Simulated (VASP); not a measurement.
# Sc (Fm-3m) in VASP: a series of runs

Runs on Sc. Level: PBE. Tasks: relaxation of cell and atoms, single point.

Program: VASP 6.6.1. These are calculated values, not measurements. Logs are shortened: lines on timing, memory, paths and dates and some standing lists are left out, and cuts for length are marked.

## (1) The cell of the first run

It takes space group Fm-3m (No. 225, cubic). Conventional cell: a = 4.339 Å, b = 4.339 Å, c = 4.339 Å, α = 90.00°, β = 90.00°, γ = 90.00°. Sc (site symmetry m-3m) has 12 Sc at 3.07 Å within 4.0 Å.

This isn't the form of Sc at room conditions, which is hcp.

## (2) Relaxation of cell and atoms, PBE

Input file INCAR:

```
SYSTEM = Sc
ALGO = Normal
EDIFF = 1E-7
EDIFFG = -0.005
ENCUT = 600
GGA = PE
IBRION = 2
ISIF = 3
ISMEAR = -1
LASPH = .TRUE.
LCHARG = .FALSE.
LREAL = .FALSE.
LWAVE = .FALSE.
NELM = 80
NSW = 100
PREC = Accurate
SIGMA = 0.03
```

Input file KPOINTS:

```
k-points
0
G
  13 13 13
  0 0 0
```

Input file POSCAR:

```
Sc
1.0
    0.0000000000      2.1693709802      2.1693709802
    2.1693709802      0.0000000000      2.1693709802
    2.1693709802      2.1693709802      0.0000000000
Sc
1
Direct
    0.0000000000      0.0000000000      0.0000000000
```

Potentials or basis: VASP PAW PBE potentials, release 64 (Sc_sv).

Launch:

```sh
$ cat potpaw_PBE.64/Sc_sv/POTCAR > POTCAR
$ mpirun -np 1 vasp_std > vasp.out
```

OUTCAR:

```text
SYSTEM = Sc
   EDIFF = 1E-7
   EDIFFG = -0.005
   ENCUT = 600
   GGA = PE
   IBRION = 2
   ISIF = 3
   ISMEAR = -1
   LASPH = .TRUE.
   LREAL = .FALSE.
   NELM = 80
   NSW = 100
   PREC = Accurate

 ion  position               nearest neighbor table
   1  0.000  0.000  0.000-

  LATTYP: Found a face centered cubic cell.
 ALAT       =     4.3387419604

  Lattice vectors:

 A1 = (   0.0000000000,   2.1693709802,   2.1693709802)
 A2 = (   2.1693709802,   0.0000000000,   2.1693709802)
 A3 = (   2.1693709802,   2.1693709802,   0.0000000000)

Analysis of symmetry for initial positions (statically):
=====================================================================
 Subroutine PRICEL returns:
 Original cell was already a primitive cell.

 Routine SETGRP: Setting up the symmetry group for a
 face centered cubic supercell.

 Subroutine GETGRP returns: Found 48 space group operations
 (whereof 48 operations were pure point group operations)
 out of a pool of 48 trial point group operations.

The static configuration has the point symmetry O_h .

Analysis of symmetry for dynamics (positions and initial velocities):
=====================================================================
 Subroutine PRICEL returns:
 Original cell was already a primitive cell.

 Routine SETGRP: Setting up the symmetry group for a
 face centered cubic supercell.

 Subroutine GETGRP returns: Found 48 space group operations
 (whereof 48 operations were pure point group operations)
 out of a pool of 48 trial point group operations.

The dynamic configuration has the point symmetry O_h .

 Subroutine INISYM returns: Found 48 space group operations
 (whereof 48 operations are pure point group operations),
 and found     1 'primitive' translations

----------------------------------------------------------------------------------------

                                     Primitive cell

  volume of cell :      20.4189

  direct lattice vectors                    reciprocal lattice vectors
     0.000000000  2.169370980  2.169370980    -0.230481556  0.230481556  0.230481556
     2.169370980  0.000000000  2.169370980     0.230481556 -0.230481556  0.230481556
     2.169370980  2.169370980  0.000000000     0.230481556  0.230481556 -0.230481556

  length of vectors
     3.067953862  3.067953862  3.067953862     0.399205766  0.399205766  0.399205766

  position of ions in fractional coordinates (direct lattice)
     0.000000000  0.000000000  0.000000000

  ion indices of the primitive-cell ions
   primitive index   ion index
                 1           1

----------------------------------------------------------------------------------------

 KPOINTS: k-points

Automatic generation of k-mesh.
 Grid dimensions read from file:
 generate k-points for:   13   13   13

 Generating k-lattice:

  Cartesian coordinates                     Fractional coordinates (reciprocal lattice)
    -0.017729350  0.017729350  0.017729350     0.076923077  0.000000000  0.000000000
     0.017729350 -0.017729350  0.017729350     0.000000000  0.076923077  0.000000000
     0.017729350  0.017729350 -0.017729350     0.000000000  0.000000000  0.076923077

  Length of vectors
     0.030708136  0.030708136  0.030708136

  Shift w.r.t. Gamma in fractional coordinates (k-lattice)
     0.000000000  0.000000000  0.000000000

 Subroutine IBZKPT returns following result:
 ===========================================

 Found     84 irreducible k-points:

 Following reciprocal coordinates:
            Coordinates               Weight
  0.000000  0.000000  0.000000      1.000000
  0.076923  0.000000  0.000000      8.000000
  0.153846  0.000000  0.000000      8.000000
  0.230769  0.000000  0.000000      8.000000
  0.307692  0.000000  0.000000      8.000000
  0.384615  0.000000  0.000000      8.000000
[... 16 lines left out ...]
  0.384615  0.153846  0.000000     24.000000
  0.461538  0.153846  0.000000     24.000000
 [... further k-points ...]
   k-points           NKPTS =     84   k-points in BZ     NKDIM =     84   number of bands    NBANDS=      9
   number of dos      NEDOS =    301   number of ions     NIONS =      1
   total plane-waves  NPLWV =  21952
   dimension x,y,z NGX =    28 NGY =   28 NGZ =   28
   dimension x,y,z NGXF=    56 NGYF=   56 NGZF=   56
   ions per type =               1
   NGX,Y,Z   is equivalent  to a cutoff of  15.17, 15.17, 15.17 a.u.
   NGXF,Y,Z  is equivalent  to a cutoff of  30.35, 30.35, 30.35 a.u.
 SYSTEM =  Sc
   PREC   = accura    normal or accurate (medium, high low for compatibility)
   ISTART =      0    job   : 0-new  1-cont  2-samecut
   ICHARG =      2    charge: 1-file 2-atom 10-const
   ISPIN  =      1    spin polarized calculation?
   LNONCOLLINEAR =      F non collinear calculations
   LSORBIT =      F    spin-orbit coupling
   LASPH  =      T    aspherical Exc in radial PAW
   ENCUT  =  600.0 eV  44.10 Ry    6.64 a.u.   6.13  6.13  6.13*2*pi/ulx,y,z
   NELM   =     80;   NELMIN=  2; NELMDL= -5     # of ELM steps
   EDIFF  = 0.1E-06   stopping-criterion for ELM
   LREAL  =      F    real-space projection
   EDIFFG = -.5E-02   stopping-criterion for IOM
   NSW    =    100    number of steps for IOM
   IBRION =      2    ionic relax: 0-MD 1-quasi-New 2-CG
   NFREE  =      1    steps in history (QN), initial steepest desc. (CG)
   ISIF   =      3    stress and relaxation
   ISYM   =      2    0-nonsym 1-usesym 2-fastsym
   POTIM  = 0.5000    time-step for ionic-motion
   TEBEG  =    0.0;   TEEND  =   0.0 temperature during run
   PSTRESS=    0.0 pullay stress
   NELECT =      11.0000    total number of electrons
   NUPDOWN=      -1.0000    fix difference up-down
   EMIN   =  10.00;   EMAX   =-10.00  energy-range for DOS
   EFERMI =   0.00;   METHOD = LEGACY
   ISMEAR =    -1;   SIGMA  =   0.03  broadening in eV -4-tet -1-fermi 0-gaus
   EFERMI_NEDOS =   21; number of points for ismear=-14 and -15
   IALGO  =     38    algorithm
   IMIX   =      4    mixing-type and parameters
     AMIX     =   0.40;   BMIX     =  1.00
     AMIX_MAG =   1.60;   BMIX_MAG =  1.00
  volume/ion in A,a.u.               =      20.42       137.79
  Fermi-wavevector in a.u.,A,eV,Ry     =   1.332075  2.517256 24.142489  1.774423
  Thomas-Fermi vector in A             =   2.461037
   LORBIT       =      0    0 simple, 1 ext, 2 COOP (PROOUT), +10 PAW based schemes
   GGA     = PE    functional components
   LHFCALC =     F    Hartree Fock is set to
   AEXX    =    0.0000 exact exchange contribution
   IVDW    =     0    specifies the selected vdW correction
   LEPSILON=     F    determine dielectric tensor
   LRPA    =     F    only Hartree local field effects (RPA)
 conjugate gradient relaxation of ions
 non-spin polarized calculation
  energy-cutoff  :      600.00
  volume of cell :       20.42
 maximum number of plane-waves:       701
 NGX is ok and might be reduce to    28
   NGX = 13   NGY = 13   NGZ = 13

--------------------------------------- Ionic step        1  -------------------------------------------

 number of electron      11.0000001 magnetization

 Free energy of the ion-electron system (eV)
  ---------------------------------------------------
  ext. energy  EPLUGINS =         0.00000000
  ---------------------------------------------------
  free energy    TOTEN  =        -6.05298513 eV

  energy without entropy =       -6.04947083  energy(sigma->0) =       -6.05122798

 E-fermi :   4.9404     XC(G=0): -10.6546

 val. band max:        4.9353368925   @ k =   0.4615   0.2308   0.0769
 cond. band min:       4.9710179820   @ k =   0.4615   0.3077   0.1538
 fundamental gap:      0.0356810895
 Fermi energy:         4.9403700343

 k-point     1 :       0.0000    0.0000    0.0000
  band No.  band energies     occupation
      1     -44.0266      2.00000
      2     -22.2911      2.00000
      3     -22.2911      2.00000
      4     -22.2911      2.00000
      5      -0.5657      2.00000
      6       6.7591      0.00000
      7       6.7591      0.00000
      8       6.7591      0.00000
      9       8.5226      0.00000

 k-point     2 :       0.0769    0.0000    0.0000
  band No.  band energies     occupation
      1     -44.0192      2.00000
      2     -22.3355      2.00000
      3     -22.2965      2.00000
      4     -22.2965      2.00000
      5      -0.3866      2.00000
      6       6.6172      0.00000
      7       6.8288      0.00000
      8       6.8288      0.00000
      9       8.4699      0.00000

 k-point     3 :       0.1538    0.0000    0.0000
  band No.  band energies     occupation
      1     -43.9986      2.00000
      2     -22.4569      2.00000
      3     -22.3113      2.00000
      4     -22.3113      2.00000
      5       0.1261      2.00000
      6       6.2612      0.00000
      7       6.9789      0.00000
      8       6.9789      0.00000
      9       8.3895      0.00000
[... 370 lines left out ...]
 VOLUME and BASIS-vectors are now :
 -----------------------------------------------------------------------------
  energy-cutoff  :      600.00
  volume of cell :       24.70
      direct lattice vectors                 reciprocal lattice vectors
     0.000000000  2.311482256  2.311482256    -0.216311416  0.216311416  0.216311416
     2.311482256 -0.000000000  2.311482256     0.216311416 -0.216311416  0.216311416
     2.311482256  2.311482256 -0.000000000     0.216311416  0.216311416 -0.216311416

 POSITION                                       TOTAL-FORCE (eV/Angst)
 -----------------------------------------------------------------------------------
      2.31148      2.31148     -0.00000         0.000000     -0.000000      0.000000
 -----------------------------------------------------------------------------------
    total drift:                                0.000000      0.000000     -0.000000

  FREE ENERGIE OF THE ION-ELECTRON SYSTEM (eV)
  ---------------------------------------------------
  free  energy   TOTEN  =        -6.2029635653 eV

  energy  without entropy=       -6.1965678665  energy(sigma->0) =       -6.19976572

--------------------------------------- Ionic step        5  -------------------------------------------

 number of electron      10.9999999 magnetization

 Free energy of the ion-electron system (eV)
  ---------------------------------------------------
  ext. energy  EPLUGINS =         0.00000000
  ---------------------------------------------------
  free energy    TOTEN  =        -6.20297430 eV

  energy without entropy =       -6.19658366  energy(sigma->0) =       -6.19977898

 E-fermi :   3.7403     XC(G=0):  -9.8741

 val. band max:        3.7304845834   @ k =  -0.4615   0.1538   0.0769
 cond. band min:       3.7452037349   @ k =   0.3846   0.3077   0.0769
 fundamental gap:      0.0147191515
 Fermi energy:         3.7403448761

 k-point     1 :       0.0000    0.0000    0.0000
  band No.  band energies     occupation
      1     -45.6990      2.00000
      2     -24.1160      2.00000
      3     -24.1160      2.00000
      4     -24.1160      2.00000
      5      -1.4514      2.00000
      6       5.3185      0.00000
      7       5.3185      0.00000
      8       5.3185      0.00000
      9       6.6939      0.00000

 k-point     2 :       0.0769    0.0000    0.0000
  band No.  band energies     occupation
      1     -45.6956      2.00000
      2     -24.1392      2.00000
      3     -24.1189      2.00000
      4     -24.1189      2.00000
      5      -1.3016      2.00000
      6       5.2078      0.00000
      7       5.3735      0.00000
      8       5.3735      0.00000
      9       6.6557      0.00000

 k-point     3 :       0.1538    0.0000    0.0000
  band No.  band energies     occupation
      1     -45.6863      2.00000
      2     -24.2030      2.00000
      3     -24.1272      2.00000
      4     -24.1272      2.00000
      5      -0.8672      2.00000
      6       4.9216      0.00000
      7       5.4925      0.00000
      8       5.4925      0.00000
      9       6.5990      0.00000
[... 265 lines left out ...]
 VOLUME and BASIS-vectors are now :
 -----------------------------------------------------------------------------
  energy-cutoff  :      600.00
  volume of cell :       24.66
      direct lattice vectors                 reciprocal lattice vectors
     0.000000000  2.310070403  2.310070403    -0.216443620  0.216443620  0.216443620
     2.310070403  0.000000000  2.310070403     0.216443620 -0.216443620  0.216443620
     2.310070403  2.310070403 -0.000000000     0.216443620  0.216443620 -0.216443620

 POSITION                                       TOTAL-FORCE (eV/Angst)
 -----------------------------------------------------------------------------------
      0.00000      0.00000      0.00000        -0.000000      0.000000     -0.000000
 -----------------------------------------------------------------------------------
    total drift:                               -0.000000     -0.000000     -0.000000

  FREE ENERGIE OF THE ION-ELECTRON SYSTEM (eV)
  ---------------------------------------------------
  free  energy   TOTEN  =        -6.2029742966 eV

  energy  without entropy=       -6.1965836613  energy(sigma->0) =       -6.19977898

 reached required accuracy - stopping structural energy minimisation
```

It took 34 s on 1 thread of Intel Xeon 6975P-C (Granite Rapids), shared host; peak memory 0.17 GiB.

What came out:

```
Free energy                           : -6.2030 eV
Relaxed volume                        : 24.66 Å³/atom
Relaxed cell                          : a = 3.267 Å, b = 3.267 Å, c = 3.267 Å, α = 60.00°, β = 60.00°, γ = 60.00°
Space group after relaxing (to 0.1 Å) : Fm-3m (No. 225)
Energy gained by relaxing             : 150.0 meV/atom
Ionic steps                           : 5
Pressure after relaxing               : 0.0 GPa
Band gap on the k mesh                : zero (an odd number of electrons rules out a gap without spin polarisation)
```

Step by step:
```csv
step,energy change (eV),largest force (eV/Å),pressure (GPa),volume (Å³)
1,0.0000,0.0000,13.00,20.42
2,-0.1432,0.0000,-2.01,25.72
3,-0.1500,0.0000,0.10,24.61
4,-0.1500,0.0000,-0.09,24.70
5,-0.1500,0.0000,0.01,24.66
```

Final structure:
```
Sc
1.0
     0.00000    2.31007    2.31007
     2.31007    0.00000    2.31007
     2.31007    2.31007    0.00000
Sc
1
Direct
  0.00000 0.00000 0.00000
```

Caveat: the volume moved by over 15 % at a fixed basis, so the end points are rough.

## (3) Single point, PBE (23.18 Å³/atom)

This run uses another cell than the first one, of 23.18 Å³/atom.

Input file INCAR:

```
SYSTEM = Sc
PREC = Accurate ; ENCUT = 520
EDIFF = 1E-6 ; ISMEAR = -1
SIGMA = 0.03 ; LREAL = .FALSE.
LASPH = .TRUE. ; NELM = 80
ALGO = Normal ; ISIF = 2
LWAVE = .FALSE. ; LCHARG = .FALSE.
GGA = PE ; NBANDS = 12
```

Input file KPOINTS:

```
Automatic mesh
0
G
  13 13 13
  0 0 0
```

Input file POSCAR:

```
Sc
1.0
    0.0000000000      2.2629688594      2.2629688594
    2.2629688594      0.0000000000      2.2629688594
    2.2629688594      2.2629688594      0.0000000000
Sc
1
Direct
    0.0000000000      0.0000000000      0.0000000000
```

Potentials or basis: VASP PAW PBE potentials, release 64 (Sc_sv).

Launch:

```sh
$ cat potpaw_PBE.64/Sc_sv/POTCAR > POTCAR
$ mpirun -np 1 vasp_std > vasp.out
```

OUTCAR:

```text
SYSTEM = Sc
   PREC = Accurate
   ENCUT = 520
   EDIFF = 1E-6
   ISMEAR = -1
   LREAL = .FALSE.
   LASPH = .TRUE.
   NELM = 80
   ISIF = 2
   GGA = PE

 ion  position               nearest neighbor table
   1  0.000  0.000  0.000-

  LATTYP: Found a face centered cubic cell.
 ALAT       =     4.5259377188

  Lattice vectors:

 A1 = (   0.0000000000,   2.2629688594,   2.2629688594)
 A2 = (   2.2629688594,   0.0000000000,   2.2629688594)
[... 538 lines left out ...]
     12      16.5451      0.00000

 [... further k-points ...]

------------------------ aborting loop because EDIFF is reached ----------------------------------------

  FORCE on cell =-STRESS in cart. coord.  units (eV):
  Direction    XX          YY          ZZ          XY          YZ          ZX
  --------------------------------------------------------------------------------------
  -------------------------------------------------------------------------------------
  Total        0.4965944      0.4965944      0.4965944      0.0000000      0.0000000      0.0000000
  in kB       34.3278540     34.3278540     34.3278540      0.0000000      0.0000000      0.0000000
  external PRESSURE =      34.3278540 kB  Pullay stress =       0.0000000 kB

 VOLUME and BASIS-vectors are now :
 -----------------------------------------------------------------------------
  energy-cutoff  :      520.00
  volume of cell :       23.18
      direct lattice vectors                 reciprocal lattice vectors
     0.000000000  2.262968859  2.262968859    -0.220948688  0.220948688  0.220948688
     2.262968859  0.000000000  2.262968859     0.220948688 -0.220948688  0.220948688
     2.262968859  2.262968859  0.000000000     0.220948688  0.220948688 -0.220948688

 POSITION                                       TOTAL-FORCE (eV/Angst)
 -----------------------------------------------------------------------------------
      0.00000      0.00000      0.00000         0.000000      0.000000      0.000000
 -----------------------------------------------------------------------------------
    total drift:                               -0.000000      0.000000      0.000000

  FREE ENERGIE OF THE ION-ELECTRON SYSTEM (eV)
  ---------------------------------------------------
  free  energy   TOTEN  =        -6.1879850635 eV

  energy  without entropy=       -6.1823596542  energy(sigma->0) =       -6.18517236
```

stdout:

```text
POSCAR found type information on POSCAR Sc
 POSCAR found :  1 types and       1 ions
 scaLAPACK will be used
 LDA part: xc-table for (Slater+PW92), standard interpolation
 POSCAR, INCAR and KPOINTS ok, starting setup
 FFT: planning ... GRIDC
 FFT: planning ... GRID_SOFT
 FFT: planning ... GRID
 WAVECAR not read
 entering main loop
```

Wall time 21 s (1 thread of Intel Xeon 8259CL, shared host); peak memory 0.15 GiB.

What came out:

| Item | Value |
| --- | --- |
| Free energy | -6.1880 eV |
| Pressure | 3.4 GPa |
| Band gap on the k mesh | zero (an odd number of electrons rules out a gap without spin polarisation) |

Caveat: the cell stands under pressure.

## (4) Single point, PBE (23.90 Å³/atom)

This run uses another cell than the first one, of 23.90 Å³/atom.

Input file INCAR:

```
PREC     = Accurate       # precision mode
ENCUT    = 520            # plane-wave cutoff, eV
EDIFF    = 1E-6           # SCF threshold, eV
ISMEAR   = -1             # smearing method
SIGMA    = 0.03           # smearing width, eV
LREAL    = False          # projectors in reciprocal space
LASPH    = True           # aspherical terms in the spheres
NELM     = 80             # most SCF steps
ALGO     = Normal         # electronic algorithm
ISIF     = 2              # what is computed and relaxed
LWAVE    = False          # write WAVECAR
LCHARG   = True           # write CHGCAR
GGA      = PE             # functional
LELF     = True           # ELF
LVHAR    = True         
NBANDS   = 12             # bands
```

Input file KPOINTS:

```
Automatic mesh
0
Gamma
  13 13 13
```

Input file POSCAR:

```
Sc
1.0
    0.0000000000      2.2863860192      2.2863860192
    2.2863860192      0.0000000000      2.2863860192
    2.2863860192      2.2863860192      0.0000000000
Sc
1
Direct
    0.0000000000      0.0000000000      0.0000000000
```

Launch:

```sh
$ cat potpaw_PBE.64/Sc_sv/POTCAR > POTCAR
$ mpirun -np 1 vasp_std > vasp.out
```

Wall time 20 s (1 thread of Intel Xeon 8259CL, shared host); peak memory 0.15 GiB.

The run converged. Its results:

- Free energy: -6.1997 eV
- Pressure: 1.6 GPa
- Band gap on the k mesh: zero (an odd number of electrons rules out a gap without spin polarisation)

Levels at points of the mesh, in eV from the Fermi level:
```tsv
k point	band 1	band 2	band 3	band 4	band 5	band 6	band 7	band 8	band 9	band 10
(0.00, 0.00, 0.00)	-49.36	-27.75	-27.75	-27.75	-5.25	1.62	1.62	1.62	3.05	3.05
```

## (5) Overview

| task | cell | cutoff (eV) | gap on the mesh (eV) | pressure (GPa) |
| --- | --- | --- | --- | --- |
| relaxation of cell and atoms | relaxed from a = 3.068 Å, angles 60.0°, 1 atom | 600 | none | 0.0 |
| single point | a = 3.200 Å, angles 60.0°, 1 atom | 520 | none | 3.4 |
| single point | a = 3.233 Å, angles 60.0°, 1 atom | 520 | none | 1.6 |

Alike in all rows: level PBE; potentials or basis VASP PAW PBE potentials, release 64 (Sc_sv); no spin polarisation; k mesh 13 × 13 × 13; smearing fermi-dirac 0.03 eV.

Caveats: the volume moved by over 15 % at a fixed basis, so the end points are rough (at least some runs); the cell stands under pressure (at least some runs).

Absolute energies hang on the potentials; compare differences alone.
